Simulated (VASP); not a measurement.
# BiIr (I4/mmm) in VASP: single point with PBEsol

Aim: the single point of BiIr with PBEsol.

All numbers are computed with VASP 6.6.1; they aren't measurements. Logs are shortened: lines on timing, memory, paths and dates and some standing lists are left out, and cuts for length are marked.

### 1 The cell of the first run

The structure is tetragonal, space group I4/mmm (No. 139). The conventional cell has a = 3.918 Å, b = 3.918 Å, c = 5.596 Å, α = 90.00°, β = 90.00°, γ = 90.00°. Ir (site symmetry 4/mmm) has 6 Bi at 2.77 to 2.80 Å within 3.7 Å. Bi (site symmetry 4/mmm) has 6 Ir at 2.77 to 2.80 Å within 3.7 Å.

### 2 Single point, PBEsol

The input, INCAR:

```
PREC = Accurate ; ENCUT = 500
EDIFF = 1E-6 ; ISMEAR = 0
SIGMA = 0.05 ; LREAL = False
LASPH = True ; NELM = 120
ALGO = Normal ; ISIF = 2
LWAVE = False ; LCHARG = True
GGA = PS ; LELF = True
LVHAR = True ; NBANDS = 19
GGA_COMPAT = False
```

The input, KPOINTS:

```
regular mesh
0
Gamma
  10 10 10
```

The input, POSCAR:

```
BiIr
1.0
    0.0000000000      2.7702558665      2.7702558665
    2.7979584252      0.0000000000      2.7702558665
    2.7979584252      2.7702558665      0.0000000000
Ir Bi
1 1
Direct
    0.5000000000      0.5000000000      0.5000000000
    0.0000000000      0.0000000000      0.0000000000
```

Potentials or basis: VASP PAW PBE potentials, release 64 (Ir, Bi_d).

On the command line:

```console
$ cat potpaw_PBE.64/Ir/POTCAR potpaw_PBE.64/Bi_d/POTCAR > POTCAR
$ mpirun -np 1 vasp_std > vasp.out
```

OUTCAR:

```text
PREC = Accurate
   ENCUT = 500
   EDIFF = 1E-6
   ISMEAR = 0
   LREAL = False
   LASPH = True
   NELM = 120
   ISIF = 2
   GGA = PS

 ion  position               nearest neighbor table
   1  0.500  0.500  0.500-   2 2.77   2 2.77   2 2.77   2 2.77   2 2.80   2 2.80
   2  0.000  0.000  0.000-   1 2.77   1 2.77   1 2.77   1 2.77   1 2.80   1 2.80

  LATTYP: Found a body centered tetragonal cell.
 ALAT       =     3.9177334176
 C/A-ratio  =     1.4283556980

  Lattice vectors:

 A1 = (   2.7979584252,   0.0000000000,   2.7702558665)
 A2 = (   2.7979584252,   0.0000000000,  -2.7702558665)
 A3 = (  -2.7979584252,   2.7702558665,   0.0000000000)

Analysis of symmetry for initial positions (statically):
=====================================================================
 Subroutine PRICEL returns:
 Original cell was already a primitive cell.

 Routine SETGRP: Setting up the symmetry group for a
 body centered tetragonal supercell.

 Subroutine GETGRP returns: Found 16 space group operations
 (whereof 16 operations were pure point group operations)
 out of a pool of 16 trial point group operations.

The static configuration has the point symmetry D_4h.

Analysis of symmetry for dynamics (positions and initial velocities):
=====================================================================
 Subroutine PRICEL returns:
 Original cell was already a primitive cell.

 Routine SETGRP: Setting up the symmetry group for a
 body centered tetragonal supercell.

 Subroutine GETGRP returns: Found 16 space group operations
 (whereof 16 operations were pure point group operations)
 out of a pool of 16 trial point group operations.

The dynamic configuration has the point symmetry D_4h.

 Subroutine INISYM returns: Found 16 space group operations
 (whereof 16 operations are pure point group operations),
 and found     1 'primitive' translations

----------------------------------------------------------------------------------------

                                     Primitive cell

  volume of cell :      42.9448

  direct lattice vectors                    reciprocal lattice vectors
     0.000000000  2.770255866  2.770255866    -0.178701726  0.180488743  0.180488743
     2.797958425  0.000000000  2.770255866     0.178701726 -0.180488743  0.180488743
[... 79 lines left out ...]
   ISPIN  =      1    spin polarized calculation?
   LNONCOLLINEAR =      F non collinear calculations
   LSORBIT =      F    spin-orbit coupling
   LASPH  =      T    aspherical Exc in radial PAW
   ENCUT  =  500.0 eV  36.75 Ry    6.06 a.u.   7.14  7.18  7.18*2*pi/ulx,y,z
   NELM   =    120;   NELMIN=  2; NELMDL= -5     # of ELM steps
   EDIFF  = 0.1E-05   stopping-criterion for ELM
   LREAL  =      F    real-space projection
   EDIFFG = 0.1E-04   stopping-criterion for IOM
   NSW    =      0    number of steps for IOM
   IBRION =     -1    ionic relax: 0-MD 1-quasi-New 2-CG
   NFREE  =      0    steps in history (QN), initial steepest desc. (CG)
   ISIF   =      2    stress and relaxation
   ISYM   =      2    0-nonsym 1-usesym 2-fastsym
   POTIM  = 0.5000    time-step for ionic-motion
   TEBEG  =    0.0;   TEEND  =   0.0 temperature during run
   PSTRESS=    0.0 pullay stress
   NELECT =      24.0000    total number of electrons
   NUPDOWN=      -1.0000    fix difference up-down
   EMIN   =  10.00;   EMAX   =-10.00  energy-range for DOS
   EFERMI =   0.00;   METHOD = LEGACY
   ISMEAR =     0;   SIGMA  =   0.05  broadening in eV -4-tet -1-fermi 0-gaus
   EFERMI_NEDOS =   21; number of points for ismear=-14 and -15
   IALGO  =     38    algorithm
   IMIX   =      4    mixing-type and parameters
     AMIX     =   0.40;   BMIX     =  1.00
     AMIX_MAG =   1.60;   BMIX_MAG =  1.00
  volume/ion in A,a.u.               =      21.47       144.90
  Fermi-wavevector in a.u.,A,eV,Ry     =   1.348471  2.548240 24.740476  1.818374
  Thomas-Fermi vector in A             =   2.476137
   LORBIT       =      0    0 simple, 1 ext, 2 COOP (PROOUT), +10 PAW based schemes
   GGA     = PS    functional components
   LHFCALC =     F    Hartree Fock is set to
   AEXX    =    0.0000 exact exchange contribution
   IVDW    =     0    specifies the selected vdW correction
   LEPSILON=     F    determine dielectric tensor
   LRPA    =     F    only Hartree local field effects (RPA)
 non-spin polarized calculation
 Gauss-broadening in eV      SIGMA  =   0.05
  energy-cutoff  :      500.00
  volume of cell :       42.94
 maximum number of plane-waves:      1109
 NGX is ok and might be reduce to    30

 number of electron      24.0000006 magnetization

 Free energy of the ion-electron system (eV)
  ---------------------------------------------------
  ext. energy  EPLUGINS =         0.00000000
  ---------------------------------------------------
  free energy    TOTEN  =       -13.02464691 eV

  energy without entropy =      -13.02233042  energy(sigma->0) =      -13.02348867

 E-fermi :   8.4209     XC(G=0): -11.8890

 val. band max:        8.4147698796   @ k =   0.3000   0.2000   0.1000
 cond. band min:       8.4262811251   @ k =  -0.1000   0.4000   0.3000
 fundamental gap:      0.0115112455
 Fermi energy:         8.4208505969

 k-point     1 :       0.0000    0.0000    0.0000
  band No.  band energies     occupation
      1     -14.2838      2.00000
      2     -14.2830      2.00000
      3     -14.2155      2.00000
      4     -14.2155      2.00000
      5     -14.2148      2.00000
      6      -4.7736      2.00000
[... 505 lines left out ...]
      6      -3.0329      2.00000
[... 11 lines left out ...]
     18      20.1918      0.00000
     19      22.4127      0.00000

 [... further k-points ...]

------------------------ aborting loop because EDIFF is reached ----------------------------------------

  FORCE on cell =-STRESS in cart. coord.  units (eV):
  Direction    XX          YY          ZZ          XY          YZ          ZX
  --------------------------------------------------------------------------------------
  -------------------------------------------------------------------------------------
  Total       -0.5317270     -0.1724055     -0.1724055     -0.0000000      0.0000000      0.0000000
  in kB      -19.8375612     -6.4320675     -6.4320675     -0.0000000      0.0000000      0.0000000
  external PRESSURE =     -10.9005654 kB  Pullay stress =       0.0000000 kB

 VOLUME and BASIS-vectors are now :
 -----------------------------------------------------------------------------
  energy-cutoff  :      500.00
  volume of cell :       42.94
      direct lattice vectors                 reciprocal lattice vectors
     0.000000000  2.770255866  2.770255866    -0.178701726  0.180488743  0.180488743
     2.797958425  0.000000000  2.770255866     0.178701726 -0.180488743  0.180488743
     2.797958425  2.770255866  0.000000000     0.178701726  0.180488743 -0.180488743

 POSITION                                       TOTAL-FORCE (eV/Angst)
 -----------------------------------------------------------------------------------
      2.79796      2.77026      2.77026         0.000000     -0.000000      0.000000
      0.00000      0.00000      0.00000         0.000000      0.000000     -0.000000
 -----------------------------------------------------------------------------------
    total drift:                               -0.000000      0.000000      0.000000

  FREE ENERGIE OF THE ION-ELECTRON SYSTEM (eV)
  ---------------------------------------------------
  free  energy   TOTEN  =       -13.0246469141 eV

  energy  without entropy=      -13.0223304232  energy(sigma->0) =      -13.02348867
```

Run time: 46 s. Hardware: 1 thread of Intel Xeon 8481C, shared host; peak memory 0.23 GiB.

What came out:

```yaml
Free_energy: -13.0246 eV
Pressure: -1.1 GPa
Band_gap_on_the_k_mesh: zero (bands 12 and 13 overlap by 2.80 eV)
```

Levels at points of the mesh, in eV from the Fermi level:
| k point | band 10 | band 11 | band 12 | band 13 | band 14 | band 15 |
| --- | --- | --- | --- | --- | --- | --- |
| (0.00, 0.00, 0.00) | -1.74 | -1.73 | 1.94 | 1.94 | 1.97 | 3.93 |
| (0.50, 0.00, 0.00) | -1.28 | -1.28 | -0.92 | 4.28 | 5.91 | 6.02 |
| (0.50, 0.50, 0.00) | -1.07 | -0.99 | -0.86 | -0.85 | -0.33 | 1.54 |
| (0.00, 0.50, 0.50) | -0.95 | -0.95 | -0.85 | -0.85 | -0.35 | 1.62 |

Caveat: the PAW data sets were made with another functional, which shifts forces and pressure a little; spin-orbit coupling is left out, which moves the levels of the heavy elements.
